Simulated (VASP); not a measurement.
# Te (P3_121) in VASP: single point with PBE

Aim: the single point of Te with PBE.

Program: VASP 6.6.1. These are calculated values, not measurements. Logs are shortened: lines on timing, memory, paths and dates and some standing lists are left out, and cuts for length are marked.

## (1) The cell of the first run

The structure is trigonal, space group P3_121 (No. 152). Conventional cell: a = 4.524 Å, b = 4.524 Å, c = 5.951 Å, α = 90.00°, β = 90.00°, γ = 120.00°. Within 3.8 Å of Te (site symmetry 2) lie 6 Te at 2.89 to 3.52 Å.

## (2) Single point, PBE

INCAR reads:

```
PREC = Accurate
ENCUT = 500
EDIFF = 1E-6
ISMEAR = 0
SIGMA = 0.02
LREAL = False
LASPH = True
NELM = 120
ALGO = Normal
ISIF = 2
LWAVE = False
LCHARG = False
GGA = PE
NBANDS = 16
GGA_COMPAT = False
```

KPOINTS reads:

```
regular mesh
0
Gamma
  9 9 6
```

POSCAR reads:

```
Te
1.0
    4.5242723219      0.0000000000      0.0000000000
   -2.2621361610      3.9181347644      0.0000000000
    0.0000000000      0.0000000000      5.9508057683
Te
3
Direct
    0.2679879611      0.0000000000      0.3333333333
    0.0000000000      0.2679879611      0.6666666667
    0.7320120389      0.7320120389      0.0000000000
```

Potentials or basis: VASP PAW PBE potentials, release 64 (Te).

The run is started by

```console
$ cat potpaw_PBE.64/Te/POTCAR > POTCAR
$ mpirun -np 1 vasp_std > vasp.out
```

OUTCAR:

```text
PREC = Accurate
   ENCUT = 500
   EDIFF = 1E-6
   ISMEAR = 0
   LREAL = False
   LASPH = True
   NELM = 120
   ISIF = 2
   GGA = PE

 ion  position               nearest neighbor table
   1  0.268  0.000  0.333-   3 2.89   2 2.89   3 3.52   3 3.52   2 3.52   2 3.52
   2  0.000  0.268  0.667-   3 2.89   1 2.89   3 3.52   3 3.52   1 3.52   1 3.52
   3  0.732  0.732  0.000-   1 2.89   2 2.89   2 3.52   1 3.52   1 3.52   2 3.52

  LATTYP: Found a hexagonal cell.
 ALAT       =     4.5242723219
 C/A-ratio  =     1.3153067156

  Lattice vectors:

 A1 = (   4.5242723219,   0.0000000000,   0.0000000000)
 A2 = (  -2.2621361610,   3.9181347644,   0.0000000000)
 A3 = (   0.0000000000,   0.0000000000,   5.9508057683)

Analysis of symmetry for initial positions (statically):
=====================================================================
 Subroutine PRICEL returns:
 Original cell was already a primitive cell.

 Routine SETGRP: Setting up the symmetry group for a
 hexagonal supercell.

 Subroutine GETGRP returns: Found  6 space group operations
 (whereof  2 operations were pure point group operations)
 out of a pool of 24 trial point group operations.

The static configuration has the point symmetry C_2 .
 The point group associated with its full space group is D_3 .

Analysis of symmetry for dynamics (positions and initial velocities):
=====================================================================
 Subroutine PRICEL returns:
 Original cell was already a primitive cell.

 Routine SETGRP: Setting up the symmetry group for a
 hexagonal supercell.

 Subroutine GETGRP returns: Found  6 space group operations
 (whereof  2 operations were pure point group operations)
 out of a pool of 24 trial point group operations.

The dynamic configuration has the point symmetry C_2 .
 The point group associated with its full space group is D_3 .

 Subroutine INISYM returns: Found  6 space group operations
 (whereof  2 operations are pure point group operations),
 and found     1 'primitive' translations

----------------------------------------------------------------------------------------

                                     Primitive cell

  volume of cell :     105.4882

  direct lattice vectors                    reciprocal lattice vectors
     4.524272322  0.000000000  0.000000000     0.221030020  0.127611741  0.000000000
    -2.262136161  3.918134764  0.000000000     0.000000000  0.255223483  0.000000000
     0.000000000  0.000000000  5.950805768     0.000000000  0.000000000  0.168044470

  length of vectors
     4.524272322  4.524272322  5.950805768     0.255223483  0.255223483  0.168044470

  position of ions in fractional coordinates (direct lattice)
     0.267987961  0.000000000  0.333333333
     1.000000000  0.267987961  0.666666667
     0.732012039  0.732012039  0.000000000

  ion indices of the primitive-cell ions
   primitive index   ion index
                 1           1
                 2           2
                 3           3

----------------------------------------------------------------------------------------

 KPOINTS: regular mesh

Automatic generation of k-mesh.
 Grid dimensions read from file:
 generate k-points for:    9    9    6

 Generating k-lattice:

  Cartesian coordinates                     Fractional coordinates (reciprocal lattice)
     0.024558891  0.014179082  0.000000000     0.111111111 -0.000000000  0.000000000
     0.000000000  0.028358165  0.000000000     0.000000000  0.111111111  0.000000000
     0.000000000  0.000000000  0.028007412     0.000000000  0.000000000  0.166666667

  Length of vectors
     0.028358165  0.028358165  0.028007412

  Shift w.r.t. Gamma in fractional coordinates (k-lattice)
     0.000000000  0.000000000  0.000000000

 Subroutine IBZKPT returns following result:
 ===========================================

 Found     62 irreducible k-points:

 Following reciprocal coordinates:
            Coordinates               Weight
  0.000000  0.000000  0.000000      1.000000
  0.111111  0.000000  0.000000      6.000000
  0.222222  0.000000  0.000000      6.000000
  0.333333  0.000000  0.000000      6.000000
  0.444444  0.000000  0.000000      6.000000
  0.111111  0.111111  0.000000      6.000000
[... 16 lines left out ...]
  0.222222  0.111111  0.166667     12.000000
 -0.111111  0.333333  0.166667     12.000000
 [... further k-points ...]
   k-points           NKPTS =     62   k-points in BZ     NKDIM =     62   number of bands    NBANDS=     16
   number of dos      NEDOS =    301   number of ions     NIONS =      3
   total plane-waves  NPLWV =  62208
   dimension x,y,z NGX =    36 NGY =   36 NGZ =   48
   dimension x,y,z NGXF=    72 NGYF=   72 NGZF=   96
   ions per type =               3
   NGX,Y,Z   is equivalent  to a cutoff of  13.23, 13.23, 13.41 a.u.
   NGXF,Y,Z  is equivalent  to a cutoff of  26.46, 26.46, 26.82 a.u.
 SYSTEM =  unknown system
   PREC   = accura    normal or accurate (medium, high low for compatibility)
   ISTART =      0    job   : 0-new  1-cont  2-samecut
   ICHARG =      2    charge: 1-file 2-atom 10-const
   ISPIN  =      1    spin polarized calculation?
   LNONCOLLINEAR =      F non collinear calculations
   LSORBIT =      F    spin-orbit coupling
   LASPH  =      T    aspherical Exc in radial PAW
   ENCUT  =  500.0 eV  36.75 Ry    6.06 a.u.   8.25  8.25 10.85*2*pi/ulx,y,z
   NELM   =    120;   NELMIN=  2; NELMDL= -5     # of ELM steps
   EDIFF  = 0.1E-05   stopping-criterion for ELM
   LREAL  =      F    real-space projection
   EDIFFG = 0.1E-04   stopping-criterion for IOM
   NSW    =      0    number of steps for IOM
   IBRION =     -1    ionic relax: 0-MD 1-quasi-New 2-CG
   NFREE  =      0    steps in history (QN), initial steepest desc. (CG)
   ISIF   =      2    stress and relaxation
   ISYM   =      2    0-nonsym 1-usesym 2-fastsym
   POTIM  = 0.5000    time-step for ionic-motion
   TEBEG  =    0.0;   TEEND  =   0.0 temperature during run
   PSTRESS=    0.0 pullay stress
   NELECT =      18.0000    total number of electrons
   NUPDOWN=      -1.0000    fix difference up-down
   EMIN   =  10.00;   EMAX   =-10.00  energy-range for DOS
   EFERMI =   0.00;   METHOD = LEGACY
   ISMEAR =     0;   SIGMA  =   0.02  broadening in eV -4-tet -1-fermi 0-gaus
   EFERMI_NEDOS =   21; number of points for ismear=-14 and -15
   IALGO  =     38    algorithm
   IMIX   =      4    mixing-type and parameters
     AMIX     =   0.40;   BMIX     =  1.00
     AMIX_MAG =   1.60;   BMIX_MAG =  1.00
  volume/ion in A,a.u.               =      35.16       237.29
  Fermi-wavevector in a.u.,A,eV,Ry     =   0.908025  1.715918 11.218126  0.824509
  Thomas-Fermi vector in A             =   2.031902
   LORBIT       =      0    0 simple, 1 ext, 2 COOP (PROOUT), +10 PAW based schemes
   GGA     = PE    functional components
   LHFCALC =     F    Hartree Fock is set to
   AEXX    =    0.0000 exact exchange contribution
   IVDW    =     0    specifies the selected vdW correction
   LEPSILON=     F    determine dielectric tensor
   LRPA    =     F    only Hartree local field effects (RPA)
 non-spin polarized calculation
 Gauss-broadening in eV      SIGMA  =   0.02
  energy-cutoff  :      500.00
  volume of cell :      105.49
 maximum number of plane-waves:      2692
 NGX is ok and might be reduce to    36

 number of electron      17.9999999 magnetization

 Free energy of the ion-electron system (eV)
  ---------------------------------------------------
  ext. energy  EPLUGINS =         0.00000000
  ---------------------------------------------------
  free energy    TOTEN  =        -9.43140767 eV

  energy without entropy =       -9.43140767  energy(sigma->0) =       -9.43140767

 E-fermi :   5.5942     XC(G=0):  -8.9123

 val. band max:        5.4978556658   @ k =   0.3333   0.3333   0.5000
 cond. band min:       5.7222574689   @ k =   0.3333   0.3333   0.5000
 fundamental gap:      0.2244018031
 Fermi energy:         5.5941814896

 k-point     1 :       0.0000    0.0000    0.0000
  band No.  band energies     occupation
      1      -7.8628      2.00000
      2      -4.6969      2.00000
      3      -4.6969      2.00000
      4       2.5243      2.00000
      5       2.7855      2.00000
      6       2.7855      2.00000
[... 8 lines left out ...]
     15      11.3884      0.00000
     16      11.8270      0.00000

 k-point     2 :       0.1111    0.0000    0.0000
  band No.  band energies     occupation
      1      -7.7846      2.00000
      2      -4.7257      2.00000
      3      -4.6795      2.00000
      4       1.9486      2.00000
      5       2.4029      2.00000
      6       2.6428      2.00000
[... 8 lines left out ...]
     15      11.5894      0.00000
     16      11.8648      0.00000

 k-point     3 :       0.2222    0.0000    0.0000
  band No.  band energies     occupation
      1      -7.5615      2.00000
      2      -4.8444      2.00000
      3      -4.6316      2.00000
      4       1.2312      2.00000
      5       1.8820      2.00000
      6       2.3139      2.00000
[... 8 lines left out ...]
     15      11.8297      0.00000
     16      12.4433      0.00000

 k-point     4 :       0.3333    0.0000    0.0000
  band No.  band energies     occupation
      1      -7.2383      2.00000
      2      -5.0902      2.00000
      3      -4.5711      2.00000
      4       0.8925      2.00000
      5       1.4758      2.00000
      6       2.0402      2.00000
[... 8 lines left out ...]
     15      12.5442      0.00000
     16      13.3604      0.00000
[... 324 lines left out ...]
 k-point    22 :       0.1111    0.1111    0.1667
  band No.  band energies     occupation
      1      -7.5403      2.00000
      2      -5.4974      2.00000
      3      -3.9907      2.00000
      4       1.5365      2.00000
      5       1.8072      2.00000
      6       2.6700      2.00000
[... 8 lines left out ...]
     15      11.7584      0.00000
     16      11.9861      0.00000

 k-point    23 :       0.2222    0.1111    0.1667
  band No.  band energies     occupation
      1      -7.2739      2.00000
      2      -5.4048      2.00000
      3      -4.2788      2.00000
      4       1.1715      2.00000
      5       1.5718      2.00000
      6       2.5234      2.00000
[... 8 lines left out ...]
     15      12.1902      0.00000
     16      12.4802      0.00000

 k-point    24 :      -0.1111    0.3333    0.1667
  band No.  band energies     occupation
      1      -7.2661      2.00000
      2      -5.4783      2.00000
      3      -4.1640      2.00000
      4       0.8986      2.00000
      5       1.4266      2.00000
      6       2.3076      2.00000
[... 8 lines left out ...]
     15      12.6189      0.00000
     16      13.1293      0.00000

 [... further k-points ...]

------------------------ aborting loop because EDIFF is reached ----------------------------------------

  FORCE on cell =-STRESS in cart. coord.  units (eV):
  Direction    XX          YY          ZZ          XY          YZ          ZX
  --------------------------------------------------------------------------------------
  -------------------------------------------------------------------------------------
  Total       -0.0105770     -0.0105770      0.0082823      0.0000000     -0.0000000      0.0000000
  in kB       -0.1606462     -0.1606462      0.1257930      0.0000000     -0.0000000      0.0000000
  external PRESSURE =      -0.0651665 kB  Pullay stress =       0.0000000 kB

 VOLUME and BASIS-vectors are now :
 -----------------------------------------------------------------------------
  energy-cutoff  :      500.00
  volume of cell :      105.49
      direct lattice vectors                 reciprocal lattice vectors
     4.524272322  0.000000000  0.000000000     0.221030020  0.127611741  0.000000000
    -2.262136161  3.918134764  0.000000000     0.000000000  0.255223483  0.000000000
     0.000000000  0.000000000  5.950805768     0.000000000  0.000000000  0.168044470

 POSITION                                       TOTAL-FORCE (eV/Angst)
 -----------------------------------------------------------------------------------
      1.21245      0.00000      1.98360         0.007957     -0.000000      0.000000
     -0.60623      1.05001      3.96720        -0.003979      0.006891      0.000000
      1.65591      2.86812      0.00000        -0.003979     -0.006891      0.000000
 -----------------------------------------------------------------------------------
    total drift:                                0.000000     -0.000000      0.000000

  FREE ENERGIE OF THE ION-ELECTRON SYSTEM (eV)
  ---------------------------------------------------
  free  energy   TOTEN  =        -9.4314076708 eV

  energy  without entropy=       -9.4314076708  energy(sigma->0) =       -9.43140767
```

Wall time 62 s (1 thread of Intel Xeon 8481C, shared host); peak memory 0.27 GiB.

What came out:

- Free energy: -9.4314 eV
- Pressure: 0.0 GPa
- Largest force: 0.008 eV/Å
- Band gap on the k mesh: 0.22 eV

Forces on the atoms (eV/Å):
```
Te   0.008  0.000  0.000
Te  -0.004  0.007  0.000
Te  -0.004 -0.007  0.000
```

Caveat: spin-orbit coupling is left out, which moves the levels of the heavy elements.
